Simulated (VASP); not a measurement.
# EuSiHF (P1) in VASP: density of states with PBE

Aim: the density of states of EuSiHF with PBE.

Everything below comes from runs of VASP 6.6.1. Logs are shortened: lines on timing, memory, paths and dates and some standing lists are left out, and cuts for length are marked.

## (1) The cell of the first run

The typed cell holds 8 atoms: a = 3.996 Å, b = 3.958 Å, c = 8.760 Å, α = 89.53°, β = 89.80°, γ = 90.52°.

## (2) Density of states, PBE, collinear spin, ferrimagnetic start

File POSCAR:

```
EuSiHF
1.0
    3.9957540000     -0.0180340000      0.0069410000
   -0.0180340000      3.9577100000      0.0162740000
    0.0151880000      0.0356100000      8.7600680000
Si Eu H F
2 2 2 2
Direct
    0.0236240000      0.4877520000      0.3292150000
    0.4819800000      0.9690300000      0.6707080000
    0.5186570000      0.0126690000      0.1140810000
    0.0155470000      0.5491560000      0.8574350000
    0.0181420000      0.9639510000      0.4941830000
    0.5372620000      0.5670160000      0.4985780000
    0.4849400000      0.4706770000      0.0230380000
    0.9987020000      0.0056060000      0.0161120000
```

File INCAR.step1:

```
ALGO = Normal
EDIFF = 1E-7
ENCUT = 520
GGA = PE
ISIF = 2
ISMEAR = -1
ISPIN = 2
LASPH = True
LCHARG = True
LMAXMIX = 6
LREAL = False
LWAVE = False
MAGMOM = -0.14 -0.01 6.75 7.12 0.01 0.01 -0.01 -0.01
NBANDS = 43
NELM = 150
PREC = Accurate
SIGMA = 0.0524
```

File KPOINTS.step1:

```
k-points
0
Gamma
  5 5 2
```

File INCAR.step2:

```
ALGO = Normal
EDIFF = 1E-7
ENCUT = 520
GGA = PE
ICHARG = 11
ISIF = 2
ISMEAR = -5
ISPIN = 2
LASPH = True
LCHARG = False
LMAXMIX = 6
LORBIT = 11
LREAL = False
LWAVE = False
MAGMOM = -0.14 -0.01 6.75 7.12 0.01 0.01 -0.01 -0.01
NEDOS = 2001
NELM = 150
PREC = Accurate
SIGMA = 0.0524
```

File KPOINTS.step2:

```
k-points
0
Gamma
  8 8 3
```

Potentials or basis: VASP PAW PBE potentials, release 64 (Si, Eu, H, F).

Launch:

```bash
cat potpaw_PBE.64/Si/POTCAR potpaw_PBE.64/Eu/POTCAR potpaw_PBE.64/H/POTCAR potpaw_PBE.64/F/POTCAR > POTCAR
cp INCAR.step1 INCAR
cp KPOINTS.step1 KPOINTS
mpirun -np 1 vasp_std > vasp.out
cp INCAR.step2 INCAR
cp KPOINTS.step2 KPOINTS
mpirun -np 1 vasp_std > vasp.out
```

OUTCAR:

```text
EDIFF = 1E-7
   ENCUT = 520
   GGA = PE
   ICHARG = 11
   ISIF = 2
   ISMEAR = -5
   ISPIN = 2
   LASPH = True
   LORBIT = 11
   LREAL = False
   NELM = 150
   PREC = Accurate

 ion  position               nearest neighbor table
   1  0.024  0.488  0.329-   3 3.33   3 3.34
   2  0.482  0.969  0.671-   4 2.96   4 3.17
   3  0.519  0.013  0.114-   7 1.98   8 2.10   8 2.25   7 2.30   1 3.33   1 3.34   4 3.53   4 3.53

   4  0.016  0.549  0.857-   8 2.29   7 2.40   8 2.55   7 2.58   2 2.96   2 3.17   3 3.53   3 3.53

   5  0.018  0.964  0.494-
   6  0.537  0.567  0.499-
   7  0.485  0.471  0.023-   3 1.98   3 2.30   4 2.40   4 2.58
   8  0.999  0.006  0.016-   3 2.10   3 2.25   4 2.29   4 2.55

  LATTYP: Found a triclinic cell.
 ALAT       =     3.9958007247
 B/A-ratio  =     2.9726470041
 C/A-ratio  =     0.9904859673
 COS(alpha) =     0.0000727091
 COS(beta)  =     0.0090625468
 COS(gamma) =     0.6753472378

  Lattice vectors:

 A1 = (   3.9957540000,  -0.0180340000,   0.0069410000)
 A2 = (   8.0066960000,  -0.0004580000,   8.7739500000)
 A3 = (   0.0180340000,  -3.9577100000,  -0.0162740000)

Analysis of symmetry for initial positions (statically):
=====================================================================
 Subroutine PRICEL returns:
 Original cell was already a primitive cell.

 Routine SETGRP: Setting up the symmetry group for a
 triclinic supercell.

 Subroutine GETGRP returns: Found  1 space group operations
 (whereof  1 operations were pure point group operations)
 out of a pool of  2 trial point group operations.

The static configuration has the point symmetry C_1 .

Analysis of symmetry for dynamics (positions and initial velocities):
=====================================================================
 Subroutine PRICEL returns:
 Original cell was already a primitive cell.

 Routine SETGRP: Setting up the symmetry group for a
 triclinic supercell.

 Subroutine GETGRP returns: Found  1 space group operations
 (whereof  1 operations were pure point group operations)
 out of a pool of  2 trial point group operations.

The dynamic configuration has the point symmetry C_1 .

Analysis of structural, dynamic, and magnetic symmetry:
=====================================================================
 Subroutine PRICEL returns:
 Original cell was already a primitive cell.

 Routine SETGRP: Setting up the symmetry group for a
 triclinic supercell.

 Subroutine GETGRP returns: Found  1 space group operations
 (whereof  1 operations were pure point group operations)
 out of a pool of  2 trial point group operations.

The overall configuration has the point symmetry C_1 .

 Subroutine INISYM returns: Found  1 space group operations
 (whereof  1 operations are pure point group operations),
 and found     1 'primitive' translations

----------------------------------------------------------------------------------------

                                     Primitive cell

  volume of cell :     138.5264

  direct lattice vectors                    reciprocal lattice vectors
     3.995754000 -0.018034000  0.006941000     0.250271574  0.001142210 -0.000438558
    -0.018034000  3.957710000  0.016274000     0.001142210  0.252680805 -0.001029137
     0.015188000  0.035610000  8.760068000    -0.000200423 -0.000470322  0.114156624

  length of vectors
     3.995800725  3.957784546  8.760153544     0.250274565  0.252685482  0.114157769

  position of ions in fractional coordinates (direct lattice)
     0.023624000  0.487752000  0.329215000
     0.481980000  0.969030000  0.670708000
     0.518657000  0.012669000  0.114081000
     0.015547000  0.549156000  0.857435000
     0.018142000  0.963951000  0.494183000
     0.537262000  0.567016000  0.498578000
     0.484940000  0.470677000  0.023038000
     0.998702000  0.005606000  0.016112000

  ion indices of the primitive-cell ions
[... 66 lines left out ...]
   number of dos      NEDOS =   2001   number of ions     NIONS =      8
   total plane-waves  NPLWV =  63000
   dimension x,y,z NGX =    30 NGY =   30 NGZ =   70
   dimension x,y,z NGXF=    60 NGYF=   60 NGZF=  140
   ions per type =               2   2   2   2
   NGX,Y,Z   is equivalent  to a cutoff of  12.48, 12.60, 13.28 a.u.
   NGXF,Y,Z  is equivalent  to a cutoff of  24.96, 25.20, 26.57 a.u.
 SYSTEM =  unknown system
   PREC   = accura    normal or accurate (medium, high low for compatibility)
   ISTART =      0    job   : 0-new  1-cont  2-samecut
   ICHARG =     11    charge: 1-file 2-atom 10-const
   ISPIN  =      2    spin polarized calculation?
   LNONCOLLINEAR =      F non collinear calculations
   LSORBIT =      F    spin-orbit coupling
   LASPH  =      T    aspherical Exc in radial PAW
   ENCUT  =  520.0 eV  38.22 Ry    6.18 a.u.   7.43  7.36 16.29*2*pi/ulx,y,z
   NELM   =    150;   NELMIN=  2; NELMDL=  0     # of ELM steps
   EDIFF  = 0.1E-06   stopping-criterion for ELM
   LREAL  =      F    real-space projection
   EDIFFG = 0.1E-05   stopping-criterion for IOM
   NSW    =      0    number of steps for IOM
   IBRION =     -1    ionic relax: 0-MD 1-quasi-New 2-CG
   NFREE  =      0    steps in history (QN), initial steepest desc. (CG)
   ISIF   =      2    stress and relaxation
   ISYM   =      2    0-nonsym 1-usesym 2-fastsym
   POTIM  = 0.5000    time-step for ionic-motion
   TEBEG  =    0.0;   TEEND  =   0.0 temperature during run
   PSTRESS=    0.0 pullay stress
   NELECT =      58.0000    total number of electrons
   NUPDOWN=      -1.0000    fix difference up-down
   EMIN   =  10.00;   EMAX   =-10.00  energy-range for DOS
   EFERMI =   0.00;   METHOD = LEGACY
   ISMEAR =    -5;   SIGMA  =   0.05  broadening in eV -4-tet -1-fermi 0-gaus
   EFERMI_NEDOS =   21; number of points for ismear=-14 and -15
   IALGO  =     38    algorithm
   IMIX   =      4    mixing-type and parameters
     AMIX     =   0.40;   BMIX     =  1.00
     AMIX_MAG =   1.60;   BMIX_MAG =  1.00
  volume/ion in A,a.u.               =      17.32       116.85
  Fermi-wavevector in a.u.,A,eV,Ry     =   1.224729  2.314402 20.408204  1.499961
  Thomas-Fermi vector in A             =   2.359793
   LORBIT       =     11    0 simple, 1 ext, 2 COOP (PROOUT), +10 PAW based schemes
   GGA     = PE    functional components
   LHFCALC =     F    Hartree Fock is set to
   AEXX    =    0.0000 exact exchange contribution
   IVDW    =     0    specifies the selected vdW correction
   LEPSILON=     F    determine dielectric tensor
   LRPA    =     F    only Hartree local field effects (RPA)
 spin polarized calculation
 Fermi weights with tetrahedron method with Bloechl corrections
  energy-cutoff  :      520.00
  volume of cell :      138.53
 maximum number of plane-waves:      3775
 NGX is ok and might be reduce to    30

 number of electron      57.9999979 magnetization      13.1781238

 Free energy of the ion-electron system (eV)
  ---------------------------------------------------
  ext. energy  EPLUGINS =         0.00000000
  ---------------------------------------------------
  free energy    TOTEN  =       -48.87166284 eV

  energy without entropy =      -48.87166284  energy(sigma->0) =      -48.87166284

 E-fermi :   3.4862     XC(G=0):  -9.5759

 val. band max:        3.5675667517   @ k =   0.1250  -0.0000   0.0000
 cond. band min:       3.4557542909   @ k =  -0.2500   0.2500  -0.0000
 fundamental gap:     -0.1118124608
 Fermi energy:         3.4861509164

 spin component 1

 k-point     1 :       0.0000    0.0000    0.0000
  band No.  band energies     occupation
      1     -38.2441      1.00000
      2     -38.1195      1.00000
      3     -23.9298      1.00000
      4     -23.6097      1.00000
      5     -17.4062      1.00000
      6     -17.2794      1.00000
[... 1045 lines left out ...]
     40       5.2787      0.00000
     41       5.8947      0.00000

 [... further k-points ...]

 spin component 2

 k-point     1 :       0.0000    0.0000    0.0000
  band No.  band energies     occupation
      1     -35.3057      1.00000
      2     -35.1055      1.00000
      3     -23.7755      1.00000
      4     -23.5988      1.00000
      5     -15.4772      1.00000
      6     -15.3582      1.00000
[... 1045 lines left out ...]
     40       7.9260      0.00000
     41       7.9632      0.00000

 [... further k-points ...]

------------------------ aborting loop because EDIFF is reached ----------------------------------------

  FORCE on cell =-STRESS in cart. coord.  units (eV):
  Direction    XX          YY          ZZ          XY          YZ          ZX
  --------------------------------------------------------------------------------------
  -------------------------------------------------------------------------------------
  Total        6.6750985      9.0183319      3.1036784     -0.0523157     -3.9477572     -1.2731895
  in kB       77.2032533    104.3047621     35.8967089     -0.6050759    -45.6592057    -14.7255310
  external PRESSURE =      72.4682414 kB  Pullay stress =       0.0000000 kB

 VOLUME and BASIS-vectors are now :
 -----------------------------------------------------------------------------
  energy-cutoff  :      520.00
  volume of cell :      138.53
      direct lattice vectors                 reciprocal lattice vectors
     3.995754000 -0.018034000  0.006941000     0.250271574  0.001142210 -0.000438558
    -0.018034000  3.957710000  0.016274000     0.001142210  0.252680805 -0.001029137
     0.015188000  0.035610000  8.760068000    -0.000200423 -0.000470322  0.114156624

 POSITION                                       TOTAL-FORCE (eV/Angst)
 -----------------------------------------------------------------------------------
      0.09060      1.94168      2.89205        -0.272366      0.249760      1.806774
      1.91858      3.85033      5.89456         0.110717     -0.137435     -1.138836
      2.07393      0.04485      1.00316        -0.911285     -3.325162      5.546173
      0.06524      2.20365      7.52023        -0.520095     -1.211494     -2.525427
      0.06261      3.83231      4.34489         0.322480      0.016566     -0.268423
      2.14411      2.25215      4.38053         0.091131      0.453755      0.195560
      1.92956      1.85488      0.21284        -0.073142      3.614927     -2.342032
      3.99071      0.00475      0.14817         1.252560      0.339083     -1.273788
 -----------------------------------------------------------------------------------
    total drift:                                0.008959      0.026893      0.006781

  FREE ENERGIE OF THE ION-ELECTRON SYSTEM (eV)
  ---------------------------------------------------
  free  energy   TOTEN  =       -48.8716628419 eV

  energy  without entropy=      -48.8716628419  energy(sigma->0) =      -48.87166284

 total charge

# of ion       s       p       d       f       tot
--------------------------------------------------
    1        0.873   0.619   0.000   0.000   1.492
    2        0.853   0.680   0.000   0.000   1.534
    3        2.051   5.813   0.501   6.644  15.009
    4        2.044   5.766   0.344   6.649  14.804
    5        0.378   0.006   0.000   0.000   0.384
    6        0.386   0.006   0.000   0.000   0.392
    7        1.752   4.427   0.000   0.000   6.180
    8        1.749   4.422   0.000   0.000   6.171
--------------------------------------------------
tot         10.086  21.741   0.845  13.293  45.965

 magnetization (x)

# of ion       s       p       d       f       tot
--------------------------------------------------
    1       -0.008  -0.099   0.000   0.000  -0.106
    2       -0.006  -0.024   0.000   0.000  -0.030
    3       -0.012  -0.113   0.060   6.494   6.429
    4       -0.011  -0.114   0.064   6.595   6.534
    5        0.009  -0.001   0.000   0.000   0.008
    6        0.009  -0.001   0.000   0.000   0.008
    7       -0.002  -0.018   0.000   0.000  -0.019
    8       -0.002  -0.018   0.000   0.000  -0.020
--------------------------------------------------
tot         -0.023  -0.386   0.123  13.090  12.804
```

It took 88 min on 1 thread of AMD EPYC 7R43 (Zen 3), shared host; peak memory 0.87 GiB.

What came out:

```yaml
Net_moment: 13.18 μB per cell
Site_moments: Si -0.11, -0.03; Eu +6.43, +6.53; H +0.01; F -0.02 μB
Valence_electrons_inside_the_program's_atomic_spheres: Si 1.49, 1.53; Eu 15.01, 14.80; H 0.38, 0.39; F 6.18, 6.17
```

Caveat: spin-orbit coupling is left out, which moves the levels of the heavy elements; without U or exact exchange the f levels are misplaced, which can close gaps and shift moments and volumes; tetrahedron occupations give inexact forces and stress in metals. The state reached can hang on the start; a lower one may exist.
